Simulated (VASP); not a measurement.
**ZrSc3: single point with PBE**

Crystal: ZrSc3.

```
Zr Sc
1.0
     6.58689    0.00000    0.00000
    -3.29345    5.70442    0.00000
     0.00000    0.00000    5.13489
Zr Sc
2 6
Direct
  0.33333 0.66667 0.25000
  0.66667 0.33333 0.75000
  0.83097 0.66194 0.25000
  0.16903 0.83097 0.75000
  0.33806 0.16903 0.25000
  0.16903 0.33806 0.75000
  0.83097 0.16903 0.25000
  0.66194 0.83097 0.75000
```

| Item | Value |
| --- | --- |
| Program | VASP 6.6.1 |
| Task | single point |
| Functional | PBE |
| Potentials or basis | VASP PAW PBE potentials, release 64 (Zr_sv, Sc_sv) |
| Cutoff | 520 eV |
| k mesh | 6 × 6 × 8 |
| Occupations | gaussian, width 0.1 eV |
| Spin | no spin polarisation |

```yaml
Pressure: 0.0 GPa
Band_gap_on_the_k_mesh: zero (bands 45 and 46 overlap by 0.38 eV)
```

Levels at points of the mesh, in eV from the Fermi level:
```
           k point  band 42  band 43  band 44  band 45  band 46  band 47  band 48  band 49
(0.00, 0.00, 0.00)    -1.14    -0.58    -0.56    -0.13    -0.13     0.89     0.95     0.95
(0.50, 0.00, 0.00)    -0.56    -0.45    -0.38    -0.27    -0.17     0.17     0.44     0.80
(0.00, 0.00, 0.50)    -0.07    -0.07    -0.07    -0.05    -0.05     0.82     0.82     1.38
(0.50, 0.00, 0.50)    -0.13     0.09     0.09     0.11     0.11     0.27     0.27     0.47
```

Run time: 29 min on 1 thread of Intel(R) Xeon(R) Platinum 8488C (Sapphire Rapids), on a shared host, peak memory 0.49 GiB.
